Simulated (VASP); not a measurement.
# Na2Ta2AlSi (P4/mmm) in VASP: relaxation of cell and atoms with PBE

Aim: the relaxation of cell and atoms of Na2Ta2AlSi with PBE.

Program: VASP 6.6.1. These are calculated values, not measurements. Logs are shortened: lines on timing, memory, paths and dates and some standing lists are left out, and cuts for length are marked.

**1. The cell of the first run**

Symmetry: P4/mmm, No. 123, tetragonal system. Conventional cell: a = 4.903 Å, b = 4.903 Å, c = 5.064 Å, α = 90.00°, β = 90.00°, γ = 90.00°. Within 3.2 Å of Na (site symmetry 4/mmm) lie 4 Ta at 2.45 Å and 2 Si at 2.53 Å. Within 3.3 Å of Na (site symmetry 4/mmm) lie 2 Al at 2.53 Å. Ta (site symmetry mmm) has 2 Na at 2.45 Å and 2 Al at 2.45 Å within 3.2 Å. Al (site symmetry 4/mmm) has 4 Ta at 2.45 Å and 2 Na at 2.53 Å within 3.2 Å. Si (site symmetry 4/mmm) has 2 Na at 2.53 Å within 3.3 Å.

The cell was generated, and may not be a known phase.

**2. Relaxation of cell and atoms, PBE**

Input file INCAR:

```
SYSTEM = Na2Ta2AlSi
ALGO     = Normal         ! electronic algorithm
EDIFF    = 1E-7           ! SCF threshold, eV
EDIFFG   = -0.08          ! ionic threshold
ENCUT    = 500            ! plane-wave cutoff, eV
GGA      = PE             ! functional
GGA_COMPAT= .False.      
IBRION   = 2              ! ionic algorithm
ISIF     = 3              ! what is computed and relaxed
ISMEAR   = 0              ! smearing method
LASPH    = .True.         ! aspherical terms in the spheres
LCHARG   = .False.        ! write CHGCAR
LREAL    = .False.        ! projectors in reciprocal space
LWAVE    = .False.        ! write WAVECAR
NELM     = 120            ! most SCF steps
NELMIN   = 4            
NSW      = 36             ! ionic steps
PREC     = Accurate       ! precision mode
SIGMA    = 0.2            ! smearing width, eV
```

Input file KPOINTS:

```
k-points
0
Gamma
  3 3 3
  0 0 0
```

Input file POSCAR:

```
Na2Ta2AlSi
1.0
    4.9034442800      0.0000000000      0.0000000000
    0.0000000000      4.9034442800      0.0000000000
    0.0000000000      0.0000000000      5.0640397400
Na Ta Al Si
2 2 1 1
Direct
    0.5000000000      0.5000000000      0.0000000000
    0.0000000000      0.0000000000      0.5000000000
    0.0000000000      0.5000000000      0.0000000000
    0.5000000000      0.0000000000      0.0000000000
    0.0000000000      0.0000000000      0.0000000000
    0.5000000000      0.5000000000      0.5000000000
```

Potentials or basis: VASP PAW PBE potentials, release 64 (Na_pv, Ta_pv, Al, Si).

The run is started by

```bash
$ cat potpaw_PBE.64/Na_pv/POTCAR potpaw_PBE.64/Ta_pv/POTCAR potpaw_PBE.64/Al/POTCAR potpaw_PBE.64/Si/POTCAR > POTCAR
$ mpirun -np 1 vasp_std > vasp.out
```

OUTCAR:

```text
SYSTEM = Na2Ta2AlSi
   EDIFF = 1E-7
   EDIFFG = -0.08
   ENCUT = 500
   GGA = PE
   IBRION = 2
   ISIF = 3
   ISMEAR = 0
   LASPH = .True.
   LREAL = .False.
   NELM = 120
   NELMIN = 4
   NSW = 36
   PREC = Accurate

 ion  position               nearest neighbor table
   1  0.500  0.500  0.000-   3 2.45   4 2.45   4 2.45   3 2.45   6 2.53   6 2.53
   2  0.000  0.000  0.500-   5 2.53   5 2.53
   3  0.000  0.500  0.000-   1 2.45   5 2.45   5 2.45   1 2.45   4 3.47   4 3.47   4 3.47   4 3.47

   4  0.500  0.000  0.000-   1 2.45   5 2.45   1 2.45   5 2.45   3 3.47   3 3.47   3 3.47   3 3.47

   5  0.000  0.000  0.000-   3 2.45   4 2.45   3 2.45   4 2.45   2 2.53   2 2.53
   6  0.500  0.500  0.500-   1 2.53   1 2.53

  LATTYP: Found a simple tetragonal cell.
 ALAT       =     4.9034442800
 C/A-ratio  =     1.0327515621

  Lattice vectors:

 A1 = (   4.9034442800,   0.0000000000,   0.0000000000)
 A2 = (   0.0000000000,   4.9034442800,   0.0000000000)
 A3 = (   0.0000000000,   0.0000000000,   5.0640397400)

Analysis of symmetry for initial positions (statically):
=====================================================================
 Subroutine PRICEL returns:
 Original cell was already a primitive cell.

 Routine SETGRP: Setting up the symmetry group for a
 simple tetragonal supercell.

 Subroutine GETGRP returns: Found 16 space group operations
 (whereof 16 operations were pure point group operations)
 out of a pool of 16 trial point group operations.

The static configuration has the point symmetry D_4h.

Analysis of symmetry for dynamics (positions and initial velocities):
=====================================================================
 Subroutine PRICEL returns:
 Original cell was already a primitive cell.

 Routine SETGRP: Setting up the symmetry group for a
 simple tetragonal supercell.

 Subroutine GETGRP returns: Found 16 space group operations
 (whereof 16 operations were pure point group operations)
 out of a pool of 16 trial point group operations.

The dynamic configuration has the point symmetry D_4h.

 Subroutine INISYM returns: Found 16 space group operations
 (whereof 16 operations are pure point group operations),
 and found     1 'primitive' translations

----------------------------------------------------------------------------------------

                                     Primitive cell

  volume of cell :     121.7586

  direct lattice vectors                    reciprocal lattice vectors
     4.903444280  0.000000000  0.000000000     0.203938282  0.000000000  0.000000000
     0.000000000  4.903444280  0.000000000     0.000000000  0.203938282  0.000000000
     0.000000000  0.000000000  5.064039740     0.000000000  0.000000000  0.197470804

  length of vectors
     4.903444280  4.903444280  5.064039740     0.203938282  0.203938282  0.197470804

  position of ions in fractional coordinates (direct lattice)
     0.500000000  0.500000000  0.000000000
     0.000000000  0.000000000  0.500000000
     0.000000000  0.500000000  0.000000000
     0.500000000  0.000000000  0.000000000
     0.000000000  0.000000000  0.000000000
     0.500000000  0.500000000  0.500000000

  ion indices of the primitive-cell ions
   primitive index   ion index
                 1           1
                 2           2
                 3           3
                 4           4
                 5           5
                 6           6

----------------------------------------------------------------------------------------

 KPOINTS: k-points

Automatic generation of k-mesh.
 Grid dimensions read from file:
 generate k-points for:    3    3    3

 Generating k-lattice:

  Cartesian coordinates                     Fractional coordinates (reciprocal lattice)
     0.067979427  0.000000000  0.000000000     0.333333333  0.000000000  0.000000000
     0.000000000  0.067979427  0.000000000     0.000000000  0.333333333  0.000000000
     0.000000000  0.000000000  0.065823601     0.000000000  0.000000000  0.333333333

  Length of vectors
     0.067979427  0.067979427  0.065823601

  Shift w.r.t. Gamma in fractional coordinates (k-lattice)
     0.000000000  0.000000000  0.000000000

 Subroutine IBZKPT returns following result:
 ===========================================

 Found      6 irreducible k-points:

 Following reciprocal coordinates:
            Coordinates               Weight
  0.000000  0.000000  0.000000      1.000000
  0.333333  0.000000  0.000000      4.000000
  0.333333  0.333333  0.000000      4.000000
  0.000000  0.000000  0.333333      2.000000
  0.333333  0.000000  0.333333      8.000000
  0.333333  0.333333  0.333333      8.000000
   k-points           NKPTS =      6   k-points in BZ     NKDIM =      6   number of bands    NBANDS=     25
   number of dos      NEDOS =    301   number of ions     NIONS =      6
   total plane-waves  NPLWV =  51840
   dimension x,y,z NGX =    36 NGY =   36 NGZ =   40
   dimension x,y,z NGXF=    72 NGYF=   72 NGZF=   80
   ions per type =               2   2   1   1
   NGX,Y,Z   is equivalent  to a cutoff of  12.21, 12.21, 13.13 a.u.
   NGXF,Y,Z  is equivalent  to a cutoff of  24.41, 24.41, 26.26 a.u.
 SYSTEM =  Na2Ta2AlSi
   PREC   = accura    normal or accurate (medium, high low for compatibility)
   ISTART =      0    job   : 0-new  1-cont  2-samecut
   ICHARG =      2    charge: 1-file 2-atom 10-const
   ISPIN  =      1    spin polarized calculation?
   LNONCOLLINEAR =      F non collinear calculations
   LSORBIT =      F    spin-orbit coupling
   LASPH  =      T    aspherical Exc in radial PAW
   ENCUT  =  500.0 eV  36.75 Ry    6.06 a.u.   8.94  8.94  9.23*2*pi/ulx,y,z
   NELM   =    120;   NELMIN=  4; NELMDL= -5     # of ELM steps
   EDIFF  = 0.1E-06   stopping-criterion for ELM
   LREAL  =      F    real-space projection
   EDIFFG = -.8E-01   stopping-criterion for IOM
   NSW    =     36    number of steps for IOM
   IBRION =      2    ionic relax: 0-MD 1-quasi-New 2-CG
   NFREE  =      1    steps in history (QN), initial steepest desc. (CG)
   ISIF   =      3    stress and relaxation
   ISYM   =      2    0-nonsym 1-usesym 2-fastsym
   POTIM  = 0.5000    time-step for ionic-motion
   TEBEG  =    0.0;   TEEND  =   0.0 temperature during run
   PSTRESS=    0.0 pullay stress
   NELECT =      43.0000    total number of electrons
   NUPDOWN=      -1.0000    fix difference up-down
   EMIN   =  10.00;   EMAX   =-10.00  energy-range for DOS
   EFERMI =   0.00;   METHOD = LEGACY
   ISMEAR =     0;   SIGMA  =   0.20  broadening in eV -4-tet -1-fermi 0-gaus
   EFERMI_NEDOS =   21; number of points for ismear=-14 and -15
   IALGO  =     38    algorithm
   IMIX   =      4    mixing-type and parameters
     AMIX     =   0.40;   BMIX     =  1.00
     AMIX_MAG =   1.60;   BMIX_MAG =  1.00
  volume/ion in A,a.u.               =      20.29       136.94
  Fermi-wavevector in a.u.,A,eV,Ry     =   1.157172  2.186737 18.218830  1.339046
  Thomas-Fermi vector in A             =   2.293785
   LORBIT       =      0    0 simple, 1 ext, 2 COOP (PROOUT), +10 PAW based schemes
   GGA     = PE    functional components
   LHFCALC =     F    Hartree Fock is set to
   AEXX    =    0.0000 exact exchange contribution
   IVDW    =     0    specifies the selected vdW correction
   LEPSILON=     F    determine dielectric tensor
   LRPA    =     F    only Hartree local field effects (RPA)
 conjugate gradient relaxation of ions
 non-spin polarized calculation
 Gauss-broadening in eV      SIGMA  =   0.20
  energy-cutoff  :      500.00
  volume of cell :      121.76
 maximum number of plane-waves:      3100
 NGX is ok and might be reduce to    36

--------------------------------------- Ionic step        1  -------------------------------------------

 number of electron      42.9999992 magnetization

 Free energy of the ion-electron system (eV)
  ---------------------------------------------------
  ext. energy  EPLUGINS =         0.00000000
  ---------------------------------------------------
  free energy    TOTEN  =       -24.33287207 eV

  energy without entropy =      -24.19348635  energy(sigma->0) =      -24.26317921

 E-fermi :   4.0410     XC(G=0):  -9.9066

 val. band max:        3.9663470756   @ k =   0.3333   0.0000   0.3333
 cond. band min:       4.0921245333   @ k =   0.3333   0.0000   0.3333
 fundamental gap:      0.1257774577
 Fermi energy:         4.0410037868

 k-point     1 :       0.0000    0.0000    0.0000
  band No.  band energies     occupation
      1     -30.9276      2.00000
      2     -30.9276      2.00000
      3     -30.9247      2.00000
      4     -30.9018      2.00000
      5     -30.5841      2.00000
      6     -30.5841      2.00000
[... 17 lines left out ...]
     24       4.8908      0.00000
     25       5.1115      0.00000
[... 320 lines left out ...]
 POSITION                                       TOTAL-FORCE (eV/Angst)
 -----------------------------------------------------------------------------------
      2.61054      2.61054     -0.00000        -0.000000     -0.000000      0.000000
      0.00000      0.00000      2.61475        -0.000000     -0.000000      0.000000
      5.22109      2.61054     -0.00000         0.000000      0.000000      0.000000
      2.61054      0.00000      5.22949         0.000000      0.000000      0.000000
      0.00000      0.00000      5.22949         0.000000      0.000000      0.000000
      2.61054      2.61054      2.61475        -0.000000     -0.000000      0.000000
 -----------------------------------------------------------------------------------
    total drift:                                0.000000      0.000000     -0.000000

  FREE ENERGIE OF THE ION-ELECTRON SYSTEM (eV)
  ---------------------------------------------------
  free  energy   TOTEN  =       -25.0516192944 eV

  energy  without entropy=      -24.8845657703  energy(sigma->0) =      -24.96809253

--------------------------------------- Ionic step        6  -------------------------------------------

 number of electron      42.9999972 magnetization

 Free energy of the ion-electron system (eV)
  ---------------------------------------------------
  ext. energy  EPLUGINS =         0.00000000
  ---------------------------------------------------
  free energy    TOTEN  =       -25.05338411 eV

  energy without entropy =      -24.88915901  energy(sigma->0) =      -24.97127156

 E-fermi :   2.8862     XC(G=0):  -9.2553

 val. band max:        2.8700126399   @ k =   0.3333   0.0000   0.3333
 cond. band min:       2.8914411336   @ k =   0.0000   0.0000   0.3333
 fundamental gap:      0.0214284936
 Fermi energy:         2.8862133153

 k-point     1 :       0.0000    0.0000    0.0000
  band No.  band energies     occupation
      1     -32.3685      2.00000
      2     -32.3589      2.00000
      3     -32.2433      2.00000
      4     -32.2433      2.00000
      5     -31.9428      2.00000
      6     -31.9428      2.00000
[... 17 lines left out ...]
     24       3.6370      0.00000
     25       3.8023      0.00000
[... 160 lines left out ...]
 POSITION                                       TOTAL-FORCE (eV/Angst)
 -----------------------------------------------------------------------------------
      2.60918      2.60918     -0.00000        -0.000000     -0.000000      0.000000
      0.00000      0.00000      2.63253         0.000000      0.000000      0.000000
      0.00000      2.60918      0.00000        -0.000000     -0.000000      0.000000
      2.60918      0.00000     -0.00000         0.000000      0.000000      0.000000
      0.00000      0.00000     -0.00000         0.000000      0.000000      0.000000
      2.60918      2.60918      2.63253        -0.000000     -0.000000      0.000000
 -----------------------------------------------------------------------------------
    total drift:                                0.000000      0.000000     -0.000000

  FREE ENERGIE OF THE ION-ELECTRON SYSTEM (eV)
  ---------------------------------------------------
  free  energy   TOTEN  =       -25.0533841121 eV

  energy  without entropy=      -24.8891590100  energy(sigma->0) =      -24.97127156

 reached required accuracy - stopping structural energy minimisation
```

Wall time 61 s (1 thread of Intel Xeon 8481C, shared host); peak memory 0.24 GiB.

What came out:

```
Free energy                           : -25.0534 eV
Relaxed volume                        : 23.90 Å³/atom
Relaxed cell                          : a = 5.218 Å, b = 5.218 Å, c = 5.265 Å, α = 90.00°, β = 90.00°, γ = 90.00°
Space group after relaxing (to 0.1 Å) : P4/mmm (No. 123)
Energy gained by relaxing             : 120.1 meV/atom
Ionic steps                           : 6
Pressure after relaxing               : -0.1 GPa
Band gap on the k mesh                : zero (an odd number of electrons rules out a gap without spin polarisation)
```

The path:
```tsv
step	energy change (eV)	largest force (eV/Å)	pressure (GPa)	volume (Å³)
1	0.0000	0.0000	11.44	121.76
2	-0.6169	0.0000	-2.30	148.95
3	-0.7050	0.0000	0.49	140.65
4	-0.7050	0.0000	0.33	141.04
5	-0.7187	0.0000	0.04	142.55
6	-0.7205	0.0000	-0.10	143.37
```

Final structure:
```
Na Ta Al Si
1.0
     5.21836    0.00000    0.00000
     0.00000    5.21836    0.00000
     0.00000    0.00000    5.26506
Na Ta Al Si
2 2 1 1
Direct
  0.50000 0.50000 0.00000
  0.00000 0.00000 0.50000
  0.00000 0.50000 0.00000
  0.50000 0.00000 0.00000
  0.00000 0.00000 0.00000
  0.50000 0.50000 0.50000
```

Levels at points of the mesh, in eV from the Fermi level:
```csv
k point,band 19,band 20,band 21,band 22,band 23,band 24
"(0.00, 0.00, 0.00)",-0.96,-0.58,-0.58,-0.34,-0.06,0.75
```

Caveat: the k points lie up to 0.40 Å⁻¹ apart in the final cell, too coarse for converged energies and pressures of a metal; the volume moved by over 15 % at a fixed basis, so the end points are rough; spin-orbit coupling is left out, which moves the levels of the heavy elements.

The gap in the log of VASP goes by the Fermi energy; the results here count the filled bands.